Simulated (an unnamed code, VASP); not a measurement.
## Two plane-wave programs on InSe

```
CELL_PARAMETERS angstrom
3.96634 0.00000 0.00000
-1.98317 3.43495 0.00000
0.00000 0.00000 16.45894
ATOMIC_POSITIONS crystal
In 0.33333 0.66667 0.33331
In 0.66667 0.33333 0.83331
In 0.66667 0.33333 0.66669
In 0.33333 0.66667 0.16669
Se 0.33333 0.66667 0.58945
Se 0.66667 0.33333 0.08945
Se 0.66667 0.33333 0.41055
Se 0.33333 0.66667 0.91055
```

Alike in both runs: functional LDA; k mesh 12 × 12 × 2; occupations gaussian, width 0.01 eV; no spin polarisation.

The unnamed code relaxed the structure, and its values are those at the end. VASP's run is a single point on that final structure, the one shown.

```csv
,VASP,unnamed code
version,VASP 6.6.1,unnamed code
potentials or method,"VASP PAW LDA potentials, release 64 (In_d, Se), cutoff 520 eV","scalar-relativistic, plane waves, PAW"
valence electrons in the cell,76,116
```

|  | VASP | unnamed code | unnamed code less VASP |
| --- | --- | --- | --- |
| gap on the k mesh at the Fermi level (eV) | 0.30 | 0.28 | -0.012 |
| least direct gap on the mesh (eV) | 0.30 | 0.28 | -0.012 |
| pressure (GPa) | 0.1 | 0.0 | -0.14 |
| rms of the force components (eV/Å) | 0.014 | 0.000 | -0.0136 |

LDA's correlation is that of Perdew and Zunger in VASP and of Perdew and Wang (1992) in the unnamed code. VASP's potentials hold 76 valence electrons a cell and the unnamed code's 116, so a difference there can come from the potentials and not from the codes.

Time and hardware:

- unnamed code: 35 s of wall time on 4 threads of an Intel Xeon 6975P-C (Granite Rapids), started by `dft run input.yaml --threads 4 --pin off --max-ram 10240MiB --backend cpu --events-out ev --progress --plain --runs-dir out`.

Each run was timed once on a host shared with other jobs, which can slow it. The unnamed code's time covers its whole relaxation, of 6 steps. The unnamed code was a development build.
